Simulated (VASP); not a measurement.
Input of a VASP 6.6.1 run:

File INCAR:

```
SYSTEM = Mg3CdTe4
PREC = Accurate
ENCUT = 600
EDIFF = 1E-7
ISMEAR = 0
SIGMA = 0.01
LREAL = .False.
LASPH = .True.
NELM = 120
ALGO = Normal
ISIF = 3
LWAVE = .False.
LCHARG = .False.
GGA = PE
IBRION = 2
NSW = 80
EDIFFG = -0.001
GGA_COMPAT = .False.
NELMIN = 4
```

KPOINTS

```
regular mesh
0
Gamma
  12 12 4
  0 0 0
```

POSCAR

```
Mg3CdTe4
1.0
    4.2680687466      0.0000000289      0.0000000000
   -2.1340343983      3.6962559452      0.0000000000
    0.0000000000      0.0000000000     13.8542928000
Mg Cd Te
3 1 4
Direct
    0.0000000000      0.0000000000      0.0000000000
    0.0000000000      0.0000000000      0.7522140000
    0.0000000000      0.0000000000      0.2477860000
    0.0000000000      0.0000000000      0.5000000000
    0.3333333333      0.6666666667      0.8764130000
    0.3333333333      0.6666666667      0.3697910000
    0.6666666667      0.3333333333      0.1235870000
    0.6666666667      0.3333333333      0.6302090000
```

Potentials or basis: VASP PAW PBE potentials, release 64 (Mg, Cd, Te).

Launch:

```sh
$ cat potpaw_PBE.64/Mg/POTCAR potpaw_PBE.64/Cd/POTCAR potpaw_PBE.64/Te/POTCAR > POTCAR
$ mpirun -np 1 vasp_std > vasp.out
```

Q: Estimate the relaxed cell.

A: a = 4.268 Å, b = 4.268 Å, c = 13.849 Å, α = 90.00°, β = 90.00°, γ = 120.00°.

Q: Predict the relaxed volume.

A: 27.31 Å³/atom.

Step by step:
| step | energy change (eV) | largest force (eV/Å) | pressure (GPa) | volume (Å³) |
| --- | --- | --- | --- | --- |
| 1 | 0.0000 | 0.0224 | -0.02 | 218.56 |
| 2 | -0.0001 | 0.0168 | 0.00 | 218.48 |
| 3 | -0.0001 | 0.0107 | 0.02 | 218.39 |
| 4 | -0.0001 | 0.0080 | 0.06 | 218.22 |
| 5 | -0.0001 | 0.0074 | 0.03 | 218.34 |
| 6 | -0.0001 | 0.0059 | 0.00 | 218.48 |
| 7 | -0.0001 | 0.0059 | 0.00 | 218.50 |
| 8 | -0.0001 | 0.0045 | 0.00 | 218.49 |
| 9 | -0.0001 | 0.0020 | 0.00 | 218.47 |
| 10 | -0.0001 | 0.0021 | 0.00 | 218.47 |
| 11 | -0.0001 | 0.0009 | 0.00 | 218.48 |

Time and hardware: the PBE cell relaxation behind this (8 atoms in its input) needed 82 min of wall time on one MPI rank of Intel Xeon 8259CL. The host was shared with other jobs, which can slow a run.
